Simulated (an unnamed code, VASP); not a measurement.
**Two plane-wave programs on WS2**

The input POSCAR:

```
WS2
1.0
    3.1842228900      0.0000000000      0.0000000000
   -1.5921114500      2.7576179200      0.0000000000
    0.0000000000      0.0000000000     12.9782823600
W S
2 4
Direct
    0.3333333300      0.6666666700      0.2500000000
    0.6666666700      0.3333333300      0.7500000000
    0.3333333300      0.6666666700      0.6298049400
    0.6666666700      0.3333333300      0.1298049400
    0.3333333300      0.6666666700      0.8701950600
    0.6666666700      0.3333333300      0.3701950600
```

INCAR.step1

```
PREC     = Accurate       # precision mode
ENCUT    = 600            # plane-wave cutoff, eV
ISMEAR   = 0              # smearing method
SIGMA    = 0.02           # smearing width, eV
LREAL    = False          # projectors in reciprocal space
LASPH    = True           # aspherical terms in the spheres
NELM     = 80             # most SCF steps
GGA      = PE             # functional
ALGO     = Normal         # electronic algorithm
EDIFF    = 1E-4           # SCF threshold, eV
LWAVE    = True           # write WAVECAR
LCHARG   = False          # write CHGCAR
```

The input INCAR.step2:

```
PREC     = Accurate       # precision mode
ENCUT    = 600            # plane-wave cutoff, eV
EDIFF    = 1E-6           # SCF threshold, eV
ISMEAR   = 0              # smearing method
SIGMA    = 0.02           # smearing width, eV
LREAL    = False          # projectors in reciprocal space
LASPH    = True           # aspherical terms in the spheres
NELM     = 80             # most SCF steps
ALGO     = Normal         # electronic algorithm
ISIF     = 3              # what is computed and relaxed
LWAVE    = False          # write WAVECAR
LCHARG   = False          # write CHGCAR
METAGGA  = R2SCAN         # meta-GGA
LMIXTAU  = True         
IBRION   = 2              # ionic algorithm
NSW      = 100            # ionic steps
EDIFFG   = -0.005         # ionic threshold
ISTART   = 1
```

KPOINTS

```
Automatic mesh
0
Gamma
  12 12 2
```

Input for the unnamed code:

```yaml
crystal:
  lattice:
    - [3.18422289, 0.0, 0.0]
    - [-1.59211145, 2.75761792, 0.0]
    - [0.0, 0.0, 12.97828236]
  atoms:
    - { symbol: W, position: [0.33333333, 0.66666667, 0.25] }
    - { symbol: W, position: [0.66666667, 0.33333333, 0.75] }
    - { symbol: S, position: [0.33333333, 0.66666667, 0.62980494] }
    - { symbol: S, position: [0.66666667, 0.33333333, 0.12980494] }
    - { symbol: S, position: [0.33333333, 0.66666667, 0.87019506] }
    - { symbol: S, position: [0.66666667, 0.33333333, 0.37019506] }
basis:
  ecutwfc: 500
kpoints:
  mp_grid: { grid: [12, 12, 2] }
hamiltonian:
  xc: r2scan
scf:
  occupations: { method: gaussian, width: 0.02 }
output:
  forces: true
  stress: true
  eigenvalues: true
relax:
  adjacent_minimum: "off"
  f_tol: 0.005
  max_steps: 80
  cell: { stress_tol: 0.05 }
```

Alike in both runs: task relaxation of cell and atoms; functional r2SCAN; k mesh 12 × 12 × 2; occupations gaussian, width 0.02 eV; no spin polarisation.

|  | VASP | unnamed code |
| --- | --- | --- |
| version | VASP 6.6.1 | unnamed code |
| potentials or method | VASP PAW PBE potentials, release 64 (W_sv, S) | scalar-relativistic, plane waves, PAW |
| plane-wave cutoff (eV) | 600 | 500 |
| valence electrons in the cell | 52 | 52 |

```tsv
	VASP	unnamed code	unnamed code less VASP
gap on the k mesh at the Fermi level, each at its own relaxed structure (eV)	1.37	1.37	0.000
relaxed volume (Å³/atom)	19.09	19.09	+0.002
relaxed length of the cell vector where the two differ most in proportion (Å)	13.047	13.067	+0.0205
```

VASP's potentials were made for PBE, not for r2SCAN.

Spin-orbit coupling is off throughout.

How long it took:

- unnamed code: 13 s of wall time on 8 threads of an AMD EPYC 7R43 (Zen 3), started by `dft run input.yaml --threads 8 --pin off --max-ram 20480MiB --backend cpu --events-out ev --progress --plain --runs-dir out`.

Each time is that of a single run on a shared host, so it is rough. The unnamed code's time covers its whole relaxation, of 6 steps. The unnamed code was a development build. These times show the scale of the cost.
